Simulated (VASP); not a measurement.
**NbC: single point with r2SCAN-based global hybrid with 15 % exact exchange**

Crystal: NbC.

```xyz
2
Lattice="0.0000 2.2000 2.2000 2.2000 0.0000 2.2000 2.2000 2.2000 0.0000" Properties=species:S:1:pos:R:3 pbc="T T T"
Nb    0.0000    0.0000    0.0000
C     2.2000    2.2000    2.2000
```

```
Program                            : VASP 6.6.1
Task                               : single point
Functional                         : r2SCAN-based global hybrid with 15 % exact exchange
Potentials or basis                : VASP PAW PBE potentials, release 64 (Nb_sv, C)
Cutoff                             : 580 eV
k mesh                             : 8 × 8 × 8
Occupations                        : gaussian, width 0.05 eV
Spin                               : no spin polarisation
Dipole correction                  : no
Grid for exact exchange (PRECFOCK) : Normal
Share of exact exchange            : 0.15
Further INCAR settings             : ALGO = Normal; EDIFF = 1e-06; NBANDS = 16
```

| Item | Value |
| --- | --- |
| Pressure | 15.1 GPa |
| Band gap on the k mesh | zero (an odd number of electrons rules out a gap without spin polarisation) |

Levels at points of the mesh, in eV from the Fermi level:
| k point | band 5 | band 6 | band 7 | band 8 | band 9 | band 10 | band 11 | band 12 | band 13 | band 14 |
| --- | --- | --- | --- | --- | --- | --- | --- | --- | --- | --- |
| (0.00, 0.00, 0.00) | -16.17 | -2.02 | -2.02 | -2.02 | -0.95 | -0.95 | -0.95 | 0.30 | 0.30 | 9.00 |
| (0.50, 0.00, 0.00) | -11.93 | -9.48 | -6.77 | -6.77 | 2.64 | 2.64 | 4.36 | 6.32 | 10.40 | 10.40 |
| (0.50, 0.50, 0.00) | -14.80 | -5.45 | -5.17 | -2.30 | -2.30 | 2.26 | 3.93 | 3.93 | 7.62 | 11.60 |

Wall time 52 min on 4 MPI ranks on Oxide Virtual Turin-like Processor (shared host), peak memory 0.15 GiB a rank.

Caveat: the cell stands under pressure; the PAW data sets were made with another functional, which shifts forces and pressure a little; an odd number of electrons without spin polarisation forces a metal; a magnetic or distorted state may lie lower.
